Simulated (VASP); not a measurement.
# ScAl3 (Pm-3m) in VASP: a series of runs

ScAl3 is run at these levels: PBE; tasks: single point.

Everything below comes from runs of VASP 6.6.1. Logs are shortened: lines on timing, memory, paths and dates and some standing lists are left out, and cuts for length are marked.

**1. The cell of the first run**

It takes space group Pm-3m (No. 221, cubic). The conventional cell has a = 4.088 Å, b = 4.088 Å, c = 4.088 Å, α = 90.00°, β = 90.00°, γ = 90.00°. Within 3.8 Å of Sc (site symmetry m-3m) lie 12 Al at 2.89 Å. Within 3.8 Å of Al (site symmetry 4/mmm) lie 4 Sc at 2.89 Å and 8 Al at 2.89 Å.

**2. Single point, PBE**

The input, INCAR:

```
SYSTEM = ScAl3
  PREC = Accurate
  ENCUT = 500
  EDIFF = 1E-6
  ISMEAR = 0
  SIGMA = 0.015
  LREAL = .FALSE.
  LASPH = .TRUE.
  NELM = 120
  ALGO = Normal
  ISIF = 2
  LWAVE = .FALSE.
  LCHARG = .TRUE.
  GGA = PE
  LELF = .TRUE.
  LVHAR = .TRUE.
  NBANDS = 18
  GGA_COMPAT = .FALSE.
```

The input, KPOINTS:

```
regular mesh
0
G
  7 7 7
  0 0 0
```

The input, POSCAR:

```
ScAl3
1.0
    4.0878065700      0.0000000000      0.0000000000
    0.0000000000      4.0878065700      0.0000000000
    0.0000000000      0.0000000000      4.0878065700
Sc Al
1 3
Direct
    0.0000000000      0.0000000000      0.0000000000
    0.5000000000      0.5000000000      0.0000000000
    0.0000000000      0.5000000000      0.5000000000
    0.5000000000      0.0000000000      0.5000000000
```

Potentials or basis: VASP PAW PBE potentials, release 64 (Sc_sv, Al).

Run with:

```console
> cat potpaw_PBE.64/Sc_sv/POTCAR potpaw_PBE.64/Al/POTCAR > POTCAR
> mpirun -np 1 vasp_std > vasp.out
```

OUTCAR:

```text
SYSTEM = ScAl3
   PREC = Accurate
   ENCUT = 500
   EDIFF = 1E-6
   ISMEAR = 0
   LREAL = .FALSE.
   LASPH = .TRUE.
   NELM = 120
   ISIF = 2
   GGA = PE

 ion  position               nearest neighbor table
   1  0.000  0.000  0.000-   2 2.89   3 2.89   4 2.89   3 2.89   4 2.89   2 2.89   3 2.89   3 2.89
                             2 2.89   4 2.89   4 2.89   2 2.89
   2  0.500  0.500  0.000-   1 2.89   3 2.89   4 2.89   3 2.89   4 2.89   1 2.89   4 2.89   4 2.89
                             1 2.89   3 2.89   3 2.89   1 2.89
   3  0.000  0.500  0.500-   1 2.89   2 2.89   4 2.89   1 2.89   2 2.89   1 2.89   4 2.89   1 2.89
                             2 2.89   4 2.89   2 2.89   4 2.89
   4  0.500  0.000  0.500-   1 2.89   2 2.89   3 2.89   1 2.89   2 2.89   2 2.89   3 2.89   2 2.89
                             1 2.89   3 2.89   1 2.89   3 2.89

  LATTYP: Found a simple cubic cell.
 ALAT       =     4.0878065700

  Lattice vectors:

 A1 = (   4.0878065700,   0.0000000000,   0.0000000000)
 A2 = (   0.0000000000,   4.0878065700,   0.0000000000)
 A3 = (   0.0000000000,   0.0000000000,   4.0878065700)

Analysis of symmetry for initial positions (statically):
=====================================================================
 Subroutine PRICEL returns:
 Original cell was already a primitive cell.

 Routine SETGRP: Setting up the symmetry group for a
 simple cubic supercell.

 Subroutine GETGRP returns: Found 48 space group operations
 (whereof 48 operations were pure point group operations)
 out of a pool of 48 trial point group operations.

The static configuration has the point symmetry O_h .

Analysis of symmetry for dynamics (positions and initial velocities):
=====================================================================
 Subroutine PRICEL returns:
 Original cell was already a primitive cell.

 Routine SETGRP: Setting up the symmetry group for a
 simple cubic supercell.

 Subroutine GETGRP returns: Found 48 space group operations
 (whereof 48 operations were pure point group operations)
 out of a pool of 48 trial point group operations.

The dynamic configuration has the point symmetry O_h .

 Subroutine INISYM returns: Found 48 space group operations
 (whereof 48 operations are pure point group operations),
 and found     1 'primitive' translations

----------------------------------------------------------------------------------------

                                     Primitive cell

  volume of cell :      68.3079

  direct lattice vectors                    reciprocal lattice vectors
     4.087806570  0.000000000  0.000000000     0.244629970  0.000000000  0.000000000
     0.000000000  4.087806570  0.000000000     0.000000000  0.244629970  0.000000000
     0.000000000  0.000000000  4.087806570     0.000000000  0.000000000  0.244629970

  length of vectors
     4.087806570  4.087806570  4.087806570     0.244629970  0.244629970  0.244629970

  position of ions in fractional coordinates (direct lattice)
     0.000000000  0.000000000  0.000000000
     0.500000000  0.500000000  0.000000000
     0.000000000  0.500000000  0.500000000
     0.500000000  0.000000000  0.500000000

  ion indices of the primitive-cell ions
   primitive index   ion index
                 1           1
                 2           2
                 3           3
                 4           4

----------------------------------------------------------------------------------------

 KPOINTS: regular mesh

Automatic generation of k-mesh.
 Grid dimensions read from file:
 generate k-points for:    7    7    7

 Generating k-lattice:

  Cartesian coordinates                     Fractional coordinates (reciprocal lattice)
     0.034947139  0.000000000  0.000000000     0.142857143  0.000000000  0.000000000
     0.000000000  0.034947139  0.000000000     0.000000000  0.142857143  0.000000000
     0.000000000  0.000000000  0.034947139     0.000000000  0.000000000  0.142857143

  Length of vectors
     0.034947139  0.034947139  0.034947139

  Shift w.r.t. Gamma in fractional coordinates (k-lattice)
     0.000000000  0.000000000  0.000000000

 Subroutine IBZKPT returns following result:
 ===========================================

 Found     20 irreducible k-points:

 Following reciprocal coordinates:
            Coordinates               Weight
  0.000000  0.000000  0.000000      1.000000
  0.142857  0.000000  0.000000      6.000000
  0.285714  0.000000  0.000000      6.000000
  0.428571  0.000000  0.000000      6.000000
  0.142857  0.142857  0.000000     12.000000
  0.285714  0.142857  0.000000     24.000000
[... 12 lines left out ...]
  0.428571  0.428571  0.285714     24.000000
  0.428571  0.428571  0.428571      8.000000
   k-points           NKPTS =     20   k-points in BZ     NKDIM =     20   number of bands    NBANDS=     18
   number of dos      NEDOS =    301   number of ions     NIONS =      4
   total plane-waves  NPLWV =  27000
   dimension x,y,z NGX =    30 NGY =   30 NGZ =   30
   dimension x,y,z NGXF=    60 NGYF=   60 NGZF=   60
   ions per type =               1   3
   NGX,Y,Z   is equivalent  to a cutoff of  12.20, 12.20, 12.20 a.u.
   NGXF,Y,Z  is equivalent  to a cutoff of  24.40, 24.40, 24.40 a.u.
 SYSTEM =  ScAl3
   PREC   = accura    normal or accurate (medium, high low for compatibility)
   ISTART =      0    job   : 0-new  1-cont  2-samecut
   ICHARG =      2    charge: 1-file 2-atom 10-const
   ISPIN  =      1    spin polarized calculation?
   LNONCOLLINEAR =      F non collinear calculations
   LSORBIT =      F    spin-orbit coupling
   LASPH  =      T    aspherical Exc in radial PAW
   ENCUT  =  500.0 eV  36.75 Ry    6.06 a.u.   7.45  7.45  7.45*2*pi/ulx,y,z
   NELM   =    120;   NELMIN=  2; NELMDL= -5     # of ELM steps
   EDIFF  = 0.1E-05   stopping-criterion for ELM
   LREAL  =      F    real-space projection
   EDIFFG = 0.1E-04   stopping-criterion for IOM
   NSW    =      0    number of steps for IOM
   IBRION =     -1    ionic relax: 0-MD 1-quasi-New 2-CG
   NFREE  =      0    steps in history (QN), initial steepest desc. (CG)
   ISIF   =      2    stress and relaxation
   ISYM   =      2    0-nonsym 1-usesym 2-fastsym
   POTIM  = 0.5000    time-step for ionic-motion
   TEBEG  =    0.0;   TEEND  =   0.0 temperature during run
   PSTRESS=    0.0 pullay stress
   NELECT =      20.0000    total number of electrons
   NUPDOWN=      -1.0000    fix difference up-down
   EMIN   =  10.00;   EMAX   =-10.00  energy-range for DOS
   EFERMI =   0.00;   METHOD = LEGACY
   ISMEAR =     0;   SIGMA  =   0.01  broadening in eV -4-tet -1-fermi 0-gaus
   EFERMI_NEDOS =   21; number of points for ismear=-14 and -15
   IALGO  =     38    algorithm
   IMIX   =      4    mixing-type and parameters
     AMIX     =   0.40;   BMIX     =  1.00
     AMIX_MAG =   1.60;   BMIX_MAG =  1.00
  volume/ion in A,a.u.               =      17.08       115.24
  Fermi-wavevector in a.u.,A,eV,Ry     =   1.087079  2.054282 16.078563  1.181741
  Thomas-Fermi vector in A             =   2.223230
   LORBIT       =      0    0 simple, 1 ext, 2 COOP (PROOUT), +10 PAW based schemes
   GGA     = PE    functional components
   LHFCALC =     F    Hartree Fock is set to
   AEXX    =    0.0000 exact exchange contribution
   IVDW    =     0    specifies the selected vdW correction
   LEPSILON=     F    determine dielectric tensor
   LRPA    =     F    only Hartree local field effects (RPA)
 non-spin polarized calculation
 Gauss-broadening in eV      SIGMA  =   0.01
  energy-cutoff  :      500.00
  volume of cell :       68.31
 maximum number of plane-waves:      1759
 NGX is ok and might be reduce to    30

 number of electron      19.9999996 magnetization

 Free energy of the ion-electron system (eV)
  ---------------------------------------------------
  ext. energy  EPLUGINS =         0.00000000
  ---------------------------------------------------
  free energy    TOTEN  =       -19.29381444 eV

  energy without entropy =      -19.29319062  energy(sigma->0) =      -19.29350253

 E-fermi :   7.1157     XC(G=0): -10.4165

 val. band max:        7.1101721565   @ k =   0.4286   0.4286   0.1429
 cond. band min:       7.2001513692   @ k =   0.2857   0.0000   0.0000
 fundamental gap:      0.0899792127
 Fermi energy:         7.1156528977

 k-point     1 :       0.0000    0.0000    0.0000
  band No.  band energies     occupation
      1     -41.7060      2.00000
      2     -20.4091      2.00000
      3     -20.4091      2.00000
      4     -20.4091      2.00000
      5      -2.7563      2.00000
      6       4.6512      2.00000
[... 10 lines left out ...]
     17      12.5715      0.00000
     18      12.5715      0.00000

 k-point     2 :       0.1429    0.0000    0.0000
  band No.  band energies     occupation
      1     -41.7057      2.00000
      2     -20.4152      2.00000
      3     -20.4086      2.00000
      4     -20.4086      2.00000
      5      -2.5685      2.00000
      6       3.3873      2.00000
[... 10 lines left out ...]
     17      12.6500      0.00000
     18      12.6500      0.00000

 k-point     3 :       0.2857    0.0000    0.0000
  band No.  band energies     occupation
      1     -41.7052      2.00000
      2     -20.4289      2.00000
      3     -20.4076      2.00000
      4     -20.4076      2.00000
      5      -2.0180      2.00000
      6       1.7391      2.00000
[... 10 lines left out ...]
     17      12.0374      0.00000
     18      13.2307      0.00000

 k-point     4 :       0.4286    0.0000    0.0000
  band No.  band energies     occupation
      1     -41.7047      2.00000
      2     -20.4398      2.00000
      3     -20.4067      2.00000
      4     -20.4067      2.00000
      5      -1.1778      2.00000
      6       0.3126      2.00000
[... 291 lines left out ...]
      4     -20.4227      2.00000
      5       0.0841      2.00000
      6       1.5989      2.00000
[... 10 lines left out ...]
     17      12.2564      0.00000
     18      13.4419      0.00000

 k-point    19 :       0.4286    0.4286    0.2857
  band No.  band energies     occupation
      1     -41.7029      2.00000
      2     -20.4331      2.00000
      3     -20.4329      2.00000
      4     -20.4219      2.00000
      5       0.7785      2.00000
      6       2.1208      2.00000
[... 10 lines left out ...]
     17      11.4971      0.00000
     18      14.4893      0.00000

 k-point    20 :       0.4286    0.4286    0.4286
  band No.  band energies     occupation
      1     -41.7025      2.00000
      2     -20.4318      2.00000
      3     -20.4315      2.00000
      4     -20.4315      2.00000
      5       1.5017      2.00000
      6       2.4863      2.00000
[... 10 lines left out ...]
     17      11.3542      0.00000
     18      16.6202      0.00000

------------------------ aborting loop because EDIFF is reached ----------------------------------------

  FORCE on cell =-STRESS in cart. coord.  units (eV):
  Direction    XX          YY          ZZ          XY          YZ          ZX
  --------------------------------------------------------------------------------------
  -------------------------------------------------------------------------------------
  Total        0.4764473      0.4764473      0.4764473     -0.0000000     -0.0000000      0.0000000
  in kB       11.1751786     11.1751786     11.1751786     -0.0000000     -0.0000000      0.0000000
  external PRESSURE =      11.1751786 kB  Pullay stress =       0.0000000 kB

 VOLUME and BASIS-vectors are now :
 -----------------------------------------------------------------------------
  energy-cutoff  :      500.00
  volume of cell :       68.31
      direct lattice vectors                 reciprocal lattice vectors
     4.087806570  0.000000000  0.000000000     0.244629970  0.000000000  0.000000000
     0.000000000  4.087806570  0.000000000     0.000000000  0.244629970  0.000000000
     0.000000000  0.000000000  4.087806570     0.000000000  0.000000000  0.244629970

 POSITION                                       TOTAL-FORCE (eV/Angst)
 -----------------------------------------------------------------------------------
      0.00000      0.00000      0.00000         0.000000      0.000000      0.000000
      2.04390      2.04390      0.00000         0.000000      0.000000      0.000000
      0.00000      2.04390      2.04390         0.000000      0.000000      0.000000
      2.04390      0.00000      2.04390         0.000000      0.000000      0.000000
 -----------------------------------------------------------------------------------
    total drift:                                0.000000     -0.000000      0.000000

  FREE ENERGIE OF THE ION-ELECTRON SYSTEM (eV)
  ---------------------------------------------------
  free  energy   TOTEN  =       -19.2938144354 eV

  energy  without entropy=      -19.2931906150  energy(sigma->0) =      -19.29350253
```

Run time: 34 s. Hardware: 1 thread of Intel Xeon 8259CL, shared host; peak memory 0.17 GiB.

What came out:

```yaml
Free_energy: -19.2938 eV
Pressure: 1.1 GPa
Band_gap_on_the_k_mesh: zero (bands 10 and 11 overlap by 3.68 eV)
```

Levels at points of the mesh, in eV from the Fermi level:
| k point | band 8 | band 9 | band 10 | band 11 | band 12 | band 13 |
| --- | --- | --- | --- | --- | --- | --- |
| (0.00, 0.00, 0.00) | -1.66 | -1.66 | -1.66 | 1.43 | 1.46 | 1.46 |

**3. Single point, PBE**

The input, INCAR:

```
PREC     = Accurate       # precision mode
ENCUT    = 500            # plane-wave cutoff, eV
EDIFF    = 1E-6           # SCF threshold, eV
ISMEAR   = 0              # smearing method
SIGMA    = 0.016          # smearing width, eV
LREAL    = False          # projectors in reciprocal space
LASPH    = True           # aspherical terms in the spheres
NELM     = 120            # most SCF steps
ALGO     = Normal         # electronic algorithm
ISIF     = 2              # what is computed and relaxed
LWAVE    = False          # write WAVECAR
LCHARG   = False          # write CHGCAR
GGA      = PE             # functional
NBANDS   = 18             # bands
GGA_COMPAT= False
```

The input, KPOINTS:

```
Automatic mesh
0
Gamma
  7 7 7
```

POSCAR is that of step 2.

Potentials or basis: VASP PAW PBE potentials, release 64 (Sc_sv, Al).

Run with:

```console
> cat potpaw_PBE.64/Sc_sv/POTCAR potpaw_PBE.64/Al/POTCAR > POTCAR
> mpirun -np 1 vasp_std > vasp.out
```

It took 39 s on 1 thread of Intel Xeon 8259CL, shared host; peak memory 0.17 GiB.

Results (log left out):

| Item | Value |
| --- | --- |
| Free energy | -19.2939 eV |
| Pressure | 1.1 GPa |
| Band gap on the k mesh | zero (bands 10 and 11 overlap by 3.68 eV) |

Levels at points of the mesh, in eV from the Fermi level:
```tsv
k point	band 7	band 8	band 9	band 10	band 11	band 12	band 13	band 14
(0.00, 0.00, 0.00)	-2.47	-1.66	-1.66	-1.66	1.42	1.46	1.46	1.46
```

**4. Single point, PBE**

The input, INCAR:

```
SYSTEM = ScAl3
  PREC = Accurate
  ENCUT = 500
  EDIFF = 1E-6
  ISMEAR = 0
  SIGMA = 0.017
  LREAL = .FALSE.
  LASPH = .TRUE.
  NELM = 120
  ALGO = Normal
  ISIF = 2
  LWAVE = .FALSE.
  LCHARG = .FALSE.
  GGA = PE
  NBANDS = 18
  GGA_COMPAT = .FALSE.
```

The input, KPOINTS:

```
regular mesh
0
G
  7 7 7
  0 0 0
```

POSCAR is that of step 3.

Run with:

```console
> cat potpaw_PBE.64/Sc_sv/POTCAR potpaw_PBE.64/Al/POTCAR > POTCAR
> mpirun -np 1 vasp_std > vasp.out
```

It took 35 s on 1 thread of Intel Xeon 8259CL, shared host; peak memory 0.17 GiB.

Results (log left out):

```
Free energy            : -19.2939 eV
Pressure               : 1.1 GPa
Band gap on the k mesh : zero (bands 10 and 11 overlap by 3.68 eV)
```

Levels at points of the mesh, in eV from the Fermi level:
```
           k point  band 6  band 7  band 8  band 9  band 10  band 11  band 12  band 13  band 14  band 15
(0.00, 0.00, 0.00)   -2.47   -2.47   -1.66   -1.66    -1.66     1.42     1.46     1.46     1.46     4.93
```

(Continued in part 2 of 2.)

The gap in the log of VASP goes by the Fermi energy; the results here count the filled bands.